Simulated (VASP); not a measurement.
# La2SnO in VASP: a series of runs, part 3 of 3

VASP 6.6.1.

## 6. Single point, PBE

This run uses another cell than the first one, of 25.04 Å³/atom.

File INCAR:

```
PREC     = Accurate       # precision mode
ENCUT    = 600            # plane-wave cutoff, eV
EDIFF    = 1E-6           # SCF threshold, eV
ISMEAR   = 0              # smearing method
SIGMA    = 0.15           # smearing width, eV
LREAL    = False          # projectors in reciprocal space
LASPH    = True           # aspherical terms in the spheres
NELM     = 200            # most SCF steps
ALGO     = Normal         # electronic algorithm
ISIF     = 2              # what is computed and relaxed
LWAVE    = False          # write WAVECAR
LCHARG   = False          # write CHGCAR
GGA      = PE             # functional
NBANDS   = 29             # bands
GGA_COMPAT= False        
LMAXMIX  = 6              # l up to which the mixer works
```

File KPOINTS:

```
Automatic mesh
0
Gamma
  4 4 3
```

File POSCAR:

```
La2SnO
1.0
    3.8368323415     -3.8304516375      0.0000000000
    3.8368323415      3.8304516375      0.0000000000
    0.0000000000      0.0000000000      3.4078465683
La Sn O
2 1 1
Direct
    0.0000000000      0.5000000000      0.5000000000
    0.5000000000      0.0000000000      0.5000000000
    0.5000000000      0.5000000000      0.0000000000
    0.0000000000      0.0000000000      0.0000000000
```

Potentials or basis: VASP PAW PBE potentials, release 64 (La, Sn_d, O).

On the command line:

```sh
> cat potpaw_PBE.64/La/POTCAR potpaw_PBE.64/Sn_d/POTCAR potpaw_PBE.64/O/POTCAR > POTCAR
> mpirun -np 1 vasp_std > vasp.out
```

OUTCAR:

```text
PREC = Accurate
   ENCUT = 600
   EDIFF = 1E-6
   ISMEAR = 0
   LREAL = False
   LASPH = True
   NELM = 200
   ISIF = 2
   GGA = PE

 ion  position               nearest neighbor table
   1  0.000  0.500  0.500-   3 3.20   3 3.20   3 3.20   3 3.20
   2  0.500  0.000  0.500-   3 3.20   3 3.20   3 3.20   3 3.20
   3  0.500  0.500  0.000-   1 3.20   2 3.20   1 3.20   2 3.20   2 3.20   2 3.20   1 3.20   1 3.20

   4  0.000  0.000  0.000-

  LATTYP: Found a base centered orthorhombic cell.
 ALAT       =     7.6609032750
 B/A-ratio  =     1.0016657837
 C/A-ratio  =     0.4448361304

  Lattice vectors:

 A1 = (  -3.8368323415,  -3.8304516375,   0.0000000000)
 A2 = (   3.8368323415,  -3.8304516375,   0.0000000000)
 A3 = (   0.0000000000,   0.0000000000,   3.4078465683)

Analysis of symmetry for initial positions (statically):
=====================================================================
 Subroutine PRICEL returns:
 Original cell was already a primitive cell.

 Routine SETGRP: Setting up the symmetry group for a
 base centered orthorhombic supercell.

 Subroutine GETGRP returns: Found  8 space group operations
 (whereof  8 operations were pure point group operations)
 out of a pool of  8 trial point group operations.

The static configuration has the point symmetry D_2h.

Analysis of symmetry for dynamics (positions and initial velocities):
=====================================================================
 Subroutine PRICEL returns:
 Original cell was already a primitive cell.

 Routine SETGRP: Setting up the symmetry group for a
 base centered orthorhombic supercell.

 Subroutine GETGRP returns: Found  8 space group operations
[... 110 lines left out ...]
   EFERMI =   0.00;   METHOD = LEGACY
   ISMEAR =     0;   SIGMA  =   0.15  broadening in eV -4-tet -1-fermi 0-gaus
   EFERMI_NEDOS =   21; number of points for ismear=-14 and -15
   IALGO  =     38    algorithm
   IMIX   =      4    mixing-type and parameters
     AMIX     =   0.40;   BMIX     =  1.00
     AMIX_MAG =   1.60;   BMIX_MAG =  1.00
  volume/ion in A,a.u.               =      25.04       168.99
  Fermi-wavevector in a.u.,A,eV,Ry     =   1.225313  2.315506 20.427672  1.501392
  Thomas-Fermi vector in A             =   2.360355
   LORBIT       =      0    0 simple, 1 ext, 2 COOP (PROOUT), +10 PAW based schemes
   GGA     = PE    functional components
   LHFCALC =     F    Hartree Fock is set to
   AEXX    =    0.0000 exact exchange contribution
   IVDW    =     0    specifies the selected vdW correction
   LEPSILON=     F    determine dielectric tensor
   LRPA    =     F    only Hartree local field effects (RPA)
 non-spin polarized calculation
 Gauss-broadening in eV      SIGMA  =   0.15
  energy-cutoff  :      600.00
  volume of cell :      100.17
 maximum number of plane-waves:      3369
 NGX is ok and might be reduce to    48
   NGX = 21   NGY = 21   NGZ = 13

 number of electron      42.0000000 magnetization

 Free energy of the ion-electron system (eV)
  ---------------------------------------------------
  ext. energy  EPLUGINS =         0.00000000
  ---------------------------------------------------
  free energy    TOTEN  =       -22.78913612 eV

  energy without entropy =      -22.76622147  energy(sigma->0) =      -22.77767880

 E-fermi :   7.9986     XC(G=0): -10.1595

 val. band max:        7.9828113118   @ k =   0.0000   0.0000   0.0000
 cond. band min:       8.0563592200   @ k =   0.5000   0.0000   0.0000
 fundamental gap:      0.0735479082
 Fermi energy:         7.9985863318

 k-point     1 :       0.0000    0.0000    0.0000
  band No.  band energies     occupation
      1     -24.8254      2.00000
      2     -24.7207      2.00000
      3     -12.4266      2.00000
      4     -12.3619      2.00000
      5     -12.3615      2.00000
      6     -12.3483      2.00000
[... 437 lines left out ...]
     28       9.8764      0.00000
     29       9.9925      0.00000

------------------------ aborting loop because EDIFF is reached ----------------------------------------

  FORCE on cell =-STRESS in cart. coord.  units (eV):
  Direction    XX          YY          ZZ          XY          YZ          ZX
  --------------------------------------------------------------------------------------
  -------------------------------------------------------------------------------------
  Total       -0.2953532     -0.1845284     -0.1784261      0.0000000      0.0000000      0.0000000
  in kB       -4.7241043     -2.9514883     -2.8538829      0.0000000      0.0000000      0.0000000
  external PRESSURE =      -3.5098251 kB  Pullay stress =       0.0000000 kB

 VOLUME and BASIS-vectors are now :
 -----------------------------------------------------------------------------
  energy-cutoff  :      600.00
  volume of cell :      100.17
      direct lattice vectors                 reciprocal lattice vectors
     3.836832342 -3.830451637  0.000000000     0.130315832 -0.130532910  0.000000000
     3.836832342  3.830451637  0.000000000     0.130315832  0.130532910  0.000000000
     0.000000000  0.000000000  3.407846568     0.000000000  0.000000000  0.293440441

 POSITION                                       TOTAL-FORCE (eV/Angst)
 -----------------------------------------------------------------------------------
      1.91842      1.91523      1.70392        -0.000000      0.000000      0.000000
      1.91842     -1.91523      1.70392        -0.000000     -0.000000      0.000000
      3.83683      0.00000      0.00000        -0.000000      0.000000      0.000000
      0.00000      0.00000      0.00000         0.000000      0.000000      0.000000
 -----------------------------------------------------------------------------------
    total drift:                                0.000000     -0.000000     -0.000000

  FREE ENERGIE OF THE ION-ELECTRON SYSTEM (eV)
  ---------------------------------------------------
  free  energy   TOTEN  =       -22.7891361229 eV

  energy  without entropy=      -22.7662214680  energy(sigma->0) =      -22.77767880
```

Run time: 67 s. Hardware: 1 thread of Intel Xeon 8481C, shared host; peak memory 0.28 GiB.

What came out:

- Free energy: -22.7891 eV
- Pressure: -0.4 GPa
- Band gap on the k mesh: zero (bands 21 and 22 overlap by 0.15 eV)

Caveat: the k points lie up to 0.61 Å⁻¹ apart; spin-orbit coupling is left out, which moves the levels of the heavy elements.

## 7. Summary

```tsv
task	cell	k mesh	gap on the mesh (eV)	pressure (GPa)	relaxed volume (Å³/atom)
relaxation of cell and atoms	relaxed from a = 4.551, b = 4.551, c = 5.004 Å, 4 atoms, atomic positions A	3 × 3 × 3	none	0.2	30.06
relaxation of cell and atoms	relaxed from a = 4.482, b = 4.482, c = 4.375 Å, 4 atoms, atomic positions B	3 × 3 × 3	0.11	-0.1	24.89
relaxation of cell and atoms	relaxed from a = 4.204, b = 4.204, c = 5.931 Å, 4 atoms, atomic positions C	3 × 3 × 3	none	-0.1	27.79
single point	a = 4.287, b = 4.287, c = 6.068 Å, 4 atoms, atomic positions C	4 × 4 × 3	none	0.3	-
single point	a = 5.422, b = 5.422, c = 3.408 Å, angles 90.0, 90.0, 89.9°, 4 atoms, atomic positions B	4 × 4 × 3	none	-0.4	-
```

Alike in all rows: level PBE; potentials or basis VASP PAW PBE potentials, release 64 (La, Sn_d, O); no spin polarisation; cutoff (eV) 600; smearing gaussian 0.15 eV.

Caveats: all runs use coarse meshes; spin-orbit coupling is left out, which moves the levels of the heavy elements; the volume moved by over 15 % at a fixed basis, so the end points are rough (at least some runs); a cell axis changed by over 15 % at a fixed basis, so the end point is rough (at least some runs).

Absolute energies hang on the potentials; compare differences alone.

The gap in the log of VASP goes by the Fermi energy; the results here count the filled bands.